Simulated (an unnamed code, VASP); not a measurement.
NaCl: VASP beside the unnamed code

```xyz
2
Lattice="-0.0309 3.0564 3.0564 3.0564 -0.0309 3.0564 3.0564 3.0564 -0.0309" Properties=species:S:1:pos:R:3 pbc="T T T"
Na   -0.0072   -0.0072   -0.0072
Cl    1.5277    1.5277    1.5277
```

Change from the starting cell: shear_111 strain -1.5%.

Alike in both runs: task single point; functional HSE06; k mesh 6 × 6 × 6; no spin polarisation.

|  | VASP | unnamed code |
| --- | --- | --- |
| version | VASP 6.6.1 | unnamed code |
| potentials or method | VASP PAW PBE potentials, release 64 (Na_pv, Cl) | plane waves, PAW |
| plane-wave cutoff (eV) | 400 | 420 |
| occupations | gaussian, width 0.01 eV | fixed |
| valence electrons in the cell | 14 | 16 |

The unnamed code gave:

- gap on the k mesh at the Fermi level (eV): 6.26
- pressure (GPa): 0.7
- traceless stress, the component that is largest in VASP (GPa): 0.05

Task: Estimate VASP's values.

Result: gap on the k mesh at the Fermi level (eV): 6.25; pressure (GPa): 0.6; traceless stress, the component that is largest in VASP (GPa): 0.05.

VASP's potentials hold 14 valence electrons a cell and the unnamed code's 16, so a difference there can come from the potentials and not from the codes. The unnamed code's warnings: stress exchange threshold loose, stress scf threshold loose.
